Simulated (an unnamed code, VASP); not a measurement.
**Ta2N in VASP and in the unnamed code**

```
Ta N
1.0
     3.11689    0.00000    0.00000
    -1.55845    2.69931    0.00000
     0.00000    0.00000    4.61955
Ta N
2 1
Direct
  0.66667 0.33333 0.74669
  0.33333 0.66667 0.25331
  0.00000 0.00000 0.00000
```

Alike in both runs: task single point; functional LDA; k mesh 18 × 18 × 10; occupations gaussian, width 0.15 eV; no spin polarisation.

|  | VASP | unnamed code |
| --- | --- | --- |
| version | VASP 6.6.1 | unnamed code |
| potentials or method | VASP PAW LDA potentials, release 64 (Ta_sv_GW, N) | scalar-relativistic, plane waves, PAW |
| plane-wave cutoff (eV) | 700 | 520 |
| valence electrons in the cell | 31 | 31 |

|  | VASP | unnamed code | unnamed code less VASP |
| --- | --- | --- | --- |
| gap on the k mesh at the Fermi level (eV) | none | none | - |
| pressure (GPa) | 1.3 | 0.4 | -0.89 |
| traceless stress, the component that is largest in VASP (GPa) | 8.75 | 8.86 | +0.113 |
| rms of the force components (eV/Å) | 0.166 | 0.184 | +0.0184 |

The unnamed code warns that its potentials were made for another functional, while VASP's fit it. LDA's correlation is that of Perdew and Zunger in VASP and of Perdew and Wang (1992) in the unnamed code. Atom by atom the forces differ by 0.018 eV/Å (rms over components). A gap of «none» marks a metal or a gap that the smearing closes.

Neither program's run includes spin-orbit coupling.

Cost of the runs:

- unnamed code: 15 s of wall time on 2 threads of an Arm Neoverse N1, started by `dft run input.yaml --threads 2 --pin off --max-ram 4096MiB --backend cpu --events-out ev --progress --plain --runs-dir out`.

Each run was timed once on a shared host, so it is rough. A time includes anything else that the run computed. The unnamed code was a development build.
